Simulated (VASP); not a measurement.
Input of a VASP 6.6.1 run:

INCAR

```
  PREC = Accurate
  ENCUT = 500
  EDIFF = 1E-6
  ISMEAR = 0
  SIGMA = 0.05
  LREAL = F
  LASPH = T
  NELM = 120
  ALGO = Normal
  ISIF = 2
  LWAVE = F
  LCHARG = F
  NBANDS = 28
  GGA_COMPAT = F
```

File KPOINTS:

```
Automatic mesh
0
Gamma
  9 9 9
```

The input POSCAR:

```
TePb2S
1.0
    2.1613616598      1.2478627361      7.0396532583
   -2.1613616598      1.2478627361      7.0396532583
    0.0000000000     -2.4957254723      7.0396532583
Te Pb S
1 2 1
Direct
    0.5016978801      0.5016978801      0.5016978801
    0.7615487074      0.7615487074      0.7002438878
    0.2383544789      0.2383544789      0.2996592985
   -0.0061319308     -0.0061319308     -0.0061319308
```

Potentials or basis: VASP PAW LDA potentials, release 64 (Te, Pb_d, S).

Run with:

```console
$ cat potpaw_LDA.64/Te/POTCAR potpaw_LDA.64/Pb_d/POTCAR potpaw_LDA.64/S/POTCAR > POTCAR
$ mpirun -np 1 vasp_std > vasp.out
```

What does it give for the largest force?

0.488 eV/Å.

What does it give for the band gap on the k mesh?

0.49 eV (least direct gap 0.52 eV).

What does it give for the pressure?

0.5 GPa.

Stress tensor (GPa, compression positive):
```
 0.72  0.00  0.00
 0.00  0.34 -0.07
 0.00 -0.07  0.55
```

Caveat: spin-orbit coupling is left out, which moves the levels of the heavy elements. A k mesh can miss the band edges.

The LDA single point behind this (4 atoms in its input) took 18 min of wall time on one MPI rank of Intel Xeon 8259CL. The host was shared, so the time is rough.
